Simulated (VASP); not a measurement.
# Te3Pd (Fm-3m) in VASP: single point with PBE

Aim: the single point of Te3Pd with PBE.

Program: VASP 6.6.1. These are calculated values, not measurements. Logs are shortened: lines on timing, memory, paths and dates and some standing lists are left out, and cuts for length are marked.

**1. The cell of the first run**

Symmetry: Fm-3m, No. 225, cubic system. Conventional cell: a = 8.316 Å, b = 8.316 Å, c = 8.316 Å, α = 90.00°, β = 90.00°, γ = 90.00°. Te (site symmetry -43m) has 10 Te at 3.60 to 4.16 Å and 4 Pd at 3.60 Å within 4.7 Å. Within 4.7 Å of Te (site symmetry m-3m) lie 8 Te at 3.60 Å and 6 Pd at 4.16 Å. Pd (site symmetry m-3m) has 14 Te at 3.60 to 4.16 Å within 4.7 Å.

The cell was generated, and may not be a known phase.

**2. Single point, PBE**

The input, INCAR:

```
PREC = Accurate ; ENCUT = 500
EDIFF = 1E-6 ; ISMEAR = 0
SIGMA = 0.1 ; LREAL = False
LASPH = True ; NELM = 120
ALGO = Normal ; ISIF = 2
LWAVE = False ; LCHARG = False
GGA = PE ; NBANDS = 22
GGA_COMPAT = False
```

The input, KPOINTS:

```
regular mesh
0
Gamma
  4 4 4
```

The input, POSCAR:

```
Te3Pd
1.0
    0.0000000000      4.1577595100      4.1577595100
    4.1577595100      0.0000000000      4.1577595100
    4.1577595100      4.1577595100      0.0000000000
Te Pd
3 1
Direct
    0.2500000000      0.2500000000      0.2500000000
    0.7500000000      0.7500000000      0.7500000000
    0.5000000000      0.5000000000      0.5000000000
    0.0000000000      0.0000000000      0.0000000000
```

Potentials or basis: VASP PAW PBE potentials, release 64 (Te, Pd).

On the command line:

```bash
$ cat potpaw_PBE.64/Te/POTCAR potpaw_PBE.64/Pd/POTCAR > POTCAR
$ mpirun -np 1 vasp_std > vasp.out
```

OUTCAR:

```text
PREC = Accurate
   ENCUT = 500
   EDIFF = 1E-6
   ISMEAR = 0
   LREAL = False
   LASPH = True
   NELM = 120
   ISIF = 2
   GGA = PE

 ion  position               nearest neighbor table
   1  0.250  0.250  0.250-   3 3.60   3 3.60   3 3.60   3 3.60
   2  0.750  0.750  0.750-   3 3.60   3 3.60   3 3.60   3 3.60
   3  0.500  0.500  0.500-   1 3.60   1 3.60   1 3.60   1 3.60   2 3.60   2 3.60   2 3.60   2 3.60

   4  0.000  0.000  0.000-

  LATTYP: Found a face centered cubic cell.
 ALAT       =     8.3155190200

  Lattice vectors:

 A1 = (   0.0000000000,   4.1577595100,   4.1577595100)
 A2 = (   4.1577595100,   0.0000000000,   4.1577595100)
 A3 = (   4.1577595100,   4.1577595100,   0.0000000000)

Analysis of symmetry for initial positions (statically):
=====================================================================
 Subroutine PRICEL returns:
 Original cell was already a primitive cell.

 Routine SETGRP: Setting up the symmetry group for a
 face centered cubic supercell.

 Subroutine GETGRP returns: Found 48 space group operations
 (whereof 48 operations were pure point group operations)
 out of a pool of 48 trial point group operations.

The static configuration has the point symmetry O_h .

Analysis of symmetry for dynamics (positions and initial velocities):
=====================================================================
 Subroutine PRICEL returns:
 Original cell was already a primitive cell.

 Routine SETGRP: Setting up the symmetry group for a
 face centered cubic supercell.

 Subroutine GETGRP returns: Found 48 space group operations
 (whereof 48 operations were pure point group operations)
 out of a pool of 48 trial point group operations.

The dynamic configuration has the point symmetry O_h .

 Subroutine INISYM returns: Found 48 space group operations
 (whereof 48 operations are pure point group operations),
 and found     1 'primitive' translations

----------------------------------------------------------------------------------------

                                     Primitive cell

  volume of cell :     143.7501

  direct lattice vectors                    reciprocal lattice vectors
     0.000000000  4.157759510  4.157759510    -0.120257076  0.120257076  0.120257076
     4.157759510  0.000000000  4.157759510     0.120257076 -0.120257076  0.120257076
     4.157759510  4.157759510  0.000000000     0.120257076  0.120257076 -0.120257076

  length of vectors
     5.879959888  5.879959888  5.879959888     0.208291365  0.208291365  0.208291365

  position of ions in fractional coordinates (direct lattice)
     0.250000000  0.250000000  0.250000000
     0.750000000  0.750000000  0.750000000
     0.500000000  0.500000000  0.500000000
     0.000000000  0.000000000  0.000000000

  ion indices of the primitive-cell ions
   primitive index   ion index
                 1           1
                 2           2
                 3           3
                 4           4

----------------------------------------------------------------------------------------

 KPOINTS: regular mesh

Automatic generation of k-mesh.
 Grid dimensions read from file:
 generate k-points for:    4    4    4

 Generating k-lattice:

  Cartesian coordinates                     Fractional coordinates (reciprocal lattice)
    -0.030064269  0.030064269  0.030064269     0.250000000  0.000000000  0.000000000
     0.030064269 -0.030064269  0.030064269     0.000000000  0.250000000  0.000000000
     0.030064269  0.030064269 -0.030064269     0.000000000  0.000000000  0.250000000

  Length of vectors
     0.052072841  0.052072841  0.052072841

  Shift w.r.t. Gamma in fractional coordinates (k-lattice)
     0.000000000  0.000000000  0.000000000

 Subroutine IBZKPT returns following result:
 ===========================================

 Found      8 irreducible k-points:

 Following reciprocal coordinates:
            Coordinates               Weight
  0.000000  0.000000  0.000000      1.000000
  0.250000  0.000000  0.000000      8.000000
  0.500000  0.000000  0.000000      4.000000
  0.250000  0.250000  0.000000      6.000000
  0.500000  0.250000  0.000000     24.000000
 -0.250000  0.250000  0.000000     12.000000
  0.500000  0.500000  0.000000      3.000000
 -0.250000  0.500000  0.250000      6.000000
   k-points           NKPTS =      8   k-points in BZ     NKDIM =      8   number of bands    NBANDS=     22
   number of dos      NEDOS =    301   number of ions     NIONS =      4
   total plane-waves  NPLWV = 110592
   dimension x,y,z NGX =    48 NGY =   48 NGZ =   48
   dimension x,y,z NGXF=    96 NGYF=   96 NGZF=   96
   ions per type =               3   1
   NGX,Y,Z   is equivalent  to a cutoff of  13.57, 13.57, 13.57 a.u.
   NGXF,Y,Z  is equivalent  to a cutoff of  27.14, 27.14, 27.14 a.u.
 SYSTEM =  unknown system
   PREC   = accura    normal or accurate (medium, high low for compatibility)
   ISTART =      0    job   : 0-new  1-cont  2-samecut
   ICHARG =      2    charge: 1-file 2-atom 10-const
   ISPIN  =      1    spin polarized calculation?
   LNONCOLLINEAR =      F non collinear calculations
   LSORBIT =      F    spin-orbit coupling
   LASPH  =      T    aspherical Exc in radial PAW
   ENCUT  =  500.0 eV  36.75 Ry    6.06 a.u.  10.72 10.72 10.72*2*pi/ulx,y,z
   NELM   =    120;   NELMIN=  2; NELMDL= -5     # of ELM steps
   EDIFF  = 0.1E-05   stopping-criterion for ELM
   LREAL  =      F    real-space projection
   EDIFFG = 0.1E-04   stopping-criterion for IOM
   NSW    =      0    number of steps for IOM
   IBRION =     -1    ionic relax: 0-MD 1-quasi-New 2-CG
   NFREE  =      0    steps in history (QN), initial steepest desc. (CG)
   ISIF   =      2    stress and relaxation
   ISYM   =      2    0-nonsym 1-usesym 2-fastsym
   POTIM  = 0.5000    time-step for ionic-motion
   TEBEG  =    0.0;   TEEND  =   0.0 temperature during run
   PSTRESS=    0.0 pullay stress
   NELECT =      28.0000    total number of electrons
   NUPDOWN=      -1.0000    fix difference up-down
   EMIN   =  10.00;   EMAX   =-10.00  energy-range for DOS
   EFERMI =   0.00;   METHOD = LEGACY
   ISMEAR =     0;   SIGMA  =   0.10  broadening in eV -4-tet -1-fermi 0-gaus
   EFERMI_NEDOS =   21; number of points for ismear=-14 and -15
   IALGO  =     38    algorithm
   IMIX   =      4    mixing-type and parameters
     AMIX     =   0.40;   BMIX     =  1.00
     AMIX_MAG =   1.60;   BMIX_MAG =  1.00
  volume/ion in A,a.u.               =      35.94       242.52
  Fermi-wavevector in a.u.,A,eV,Ry     =   0.948982  1.793317 12.252965  0.900568
  Thomas-Fermi vector in A             =   2.077222
   LORBIT       =      0    0 simple, 1 ext, 2 COOP (PROOUT), +10 PAW based schemes
   GGA     = PE    functional components
   LHFCALC =     F    Hartree Fock is set to
   AEXX    =    0.0000 exact exchange contribution
   IVDW    =     0    specifies the selected vdW correction
   LEPSILON=     F    determine dielectric tensor
   LRPA    =     F    only Hartree local field effects (RPA)
 non-spin polarized calculation
 Gauss-broadening in eV      SIGMA  =   0.10
  energy-cutoff  :      500.00
  volume of cell :      143.75
 maximum number of plane-waves:      3695
 NGX is ok and might be reduce to    48

 number of electron      28.0000002 magnetization

 Free energy of the ion-electron system (eV)
  ---------------------------------------------------
  ext. energy  EPLUGINS =         0.00000000
  ---------------------------------------------------
  free energy    TOTEN  =       -11.35232282 eV

  energy without entropy =      -11.31972789  energy(sigma->0) =      -11.33602536

 E-fermi :   3.9408     XC(G=0):  -8.9012

 val. band max:        3.9372481501   @ k =  -0.2500   0.2500   0.0000
 cond. band min:       4.0627762827   @ k =   0.0000   0.0000   0.0000
 fundamental gap:      0.1255281327
 Fermi energy:         3.9408325790

 k-point     1 :       0.0000    0.0000    0.0000
  band No.  band energies     occupation
      1      -7.8574      2.00000
      2      -5.9281      2.00000
      3      -5.5462      2.00000
      4       1.4094      2.00000
      5       1.4094      2.00000
      6       1.4094      2.00000
[... 14 lines left out ...]
     21      10.0153      0.00000
     22      10.0153      0.00000

 k-point     2 :       0.2500    0.0000    0.0000
  band No.  band energies     occupation
      1      -7.6271      2.00000
      2      -6.0988      2.00000
      3      -5.7718      2.00000
      4       0.9953      2.00000
      5       1.0338      2.00000
      6       1.0338      2.00000
[... 14 lines left out ...]
     21       9.2967      0.00000
     22      10.4818      0.00000

 k-point     3 :       0.5000    0.0000    0.0000
  band No.  band energies     occupation
      1      -7.2410      2.00000
      2      -6.4914      2.00000
      3      -5.9320      2.00000
      4       0.8395      2.00000
      5       0.8395      2.00000
      6       0.9410      2.00000
[... 14 lines left out ...]
     21      10.4381      0.00000
     22      11.7030      0.00000

 k-point     4 :       0.2500    0.2500    0.0000
  band No.  band energies     occupation
      1      -7.5458      2.00000
      2      -6.0948      2.00000
      3      -5.9001      2.00000
      4       0.6001      2.00000
      5       0.6001      2.00000
      6       1.5120      2.00000
[... 14 lines left out ...]
     21       9.6422      0.00000
     22       9.6422      0.00000

 k-point     5 :       0.5000    0.2500    0.0000
  band No.  band energies     occupation
      1      -7.1294      2.00000
      2      -6.4009      2.00000
      3      -6.1738      2.00000
      4       0.3737      2.00000
      5       0.4969      2.00000
      6       1.4503      2.00000
[... 14 lines left out ...]
     21      10.2145      0.00000
     22      10.7009      0.00000

 k-point     6 :      -0.2500    0.2500    0.0000
  band No.  band energies     occupation
      1      -7.2949      2.00000
      2      -6.2786      2.00000
      3      -6.0864      2.00000
      4       0.5239      2.00000
      5       0.8536      2.00000
      6       1.1638      2.00000
[... 14 lines left out ...]
     21      10.1900      0.00000
     22      11.2672      0.00000

 k-point     7 :       0.5000    0.5000    0.0000
  band No.  band energies     occupation
      1      -6.8707      2.00000
      2      -6.6171      2.00000
      3      -6.2457      2.00000
      4       0.2631      2.00000
      5       0.2631      2.00000
      6       1.0977      2.00000
[... 14 lines left out ...]
     21      10.1882      0.00000
     22      10.5663      0.00000

 k-point     8 :      -0.2500    0.5000    0.2500
  band No.  band energies     occupation
      1      -6.8689      2.00000
      2      -6.4428      2.00000
      3      -6.4428      2.00000
      4      -0.0624      2.00000
      5       1.1779      2.00000
      6       1.1779      2.00000
[... 14 lines left out ...]
     21       9.4910      0.00000
     22      11.5072      0.00000

------------------------ aborting loop because EDIFF is reached ----------------------------------------

  FORCE on cell =-STRESS in cart. coord.  units (eV):
  Direction    XX          YY          ZZ          XY          YZ          ZX
  --------------------------------------------------------------------------------------
  -------------------------------------------------------------------------------------
  Total       -8.4522584     -8.4522584     -8.4522584      0.0000000     -0.0000000     -0.0000000
  in kB      -94.2052820    -94.2052820    -94.2052820      0.0000000     -0.0000000     -0.0000000
  external PRESSURE =     -94.2052820 kB  Pullay stress =       0.0000000 kB

 VOLUME and BASIS-vectors are now :
 -----------------------------------------------------------------------------
  energy-cutoff  :      500.00
  volume of cell :      143.75
      direct lattice vectors                 reciprocal lattice vectors
     0.000000000  4.157759510  4.157759510    -0.120257076  0.120257076  0.120257076
     4.157759510  0.000000000  4.157759510     0.120257076 -0.120257076  0.120257076
     4.157759510  4.157759510  0.000000000     0.120257076  0.120257076 -0.120257076

 POSITION                                       TOTAL-FORCE (eV/Angst)
 -----------------------------------------------------------------------------------
      2.07888      2.07888      2.07888        -0.000000     -0.000000     -0.000000
      6.23664      6.23664      6.23664         0.000000      0.000000     -0.000000
      4.15776      4.15776      4.15776         0.000000      0.000000      0.000000
      0.00000      0.00000      0.00000         0.000000      0.000000      0.000000
 -----------------------------------------------------------------------------------
    total drift:                               -0.000000     -0.000000     -0.000000

  FREE ENERGIE OF THE ION-ELECTRON SYSTEM (eV)
  ---------------------------------------------------
  free  energy   TOTEN  =       -11.3523228195 eV

  energy  without entropy=      -11.3197278914  energy(sigma->0) =      -11.33602536
```

It took 1.8 min on 1 thread of Intel Xeon 8481C, shared host; peak memory 0.31 GiB.

What came out:

| Property | Result |
| --- | --- |
| Free energy | -11.3523 eV |
| Pressure | -9.4 GPa |
| Band gap on the k mesh | zero (bands 14 and 15 overlap by 0.44 eV) |

Caveat: the cell stands under tension; spin-orbit coupling is left out, which moves the levels of the heavy elements.

The gap in the log of VASP goes by the Fermi energy; the results here count the filled bands.